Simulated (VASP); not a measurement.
Lu:

```
Lu
1.0
    -1.48579    1.48579    1.48579
     1.48579   -1.48579    1.48579
     1.48579    1.48579   -1.48579
Lu
1
Direct
  0.00000 0.00000 0.00000
```

This isn't the form of Lu at room conditions, which is hcp.

Base run:

- Program: VASP 6.6.1
- Functional: LDA
- Potentials or basis: VASP PAW PBE potentials, release 64 (Lu)
- Cutoff: 520 eV
- k mesh: 14 × 14 × 14
- Occupations: fermi-dirac, width 0.1 eV
- Spin: no spin polarisation

Its results: band gap on the k mesh zero (an odd number of electrons rules out a gap without spin polarisation); pressure 117.5 GPa.

Task: The run is repeated on the same cell with these changes: further incar settings from ALGO = Normal; EDIFF = 1e-06; NBANDS = 18 to ALGO = Normal; EDIFF = 1e-07; NBANDS = 18. What comes out?

Result: Band gap on the k mesh zero (an odd number of electrons rules out a gap without spin polarisation); pressure 117.9 GPa.

Caveats: the cell stands under pressure; the PAW data sets were made with another functional, which shifts forces and pressure a little; spin-orbit coupling is left out, which moves the levels of the heavy elements.

Run times: of two timed runs behind this (LDA single point), the shorter needed 36 s of wall time and the longer 38 s, on one MPI rank of AMD EPYC 7R43 (Zen 3). Launch command: `mpirun -np 1 vasp_std > vasp.out`. The hosts were shared with other jobs.
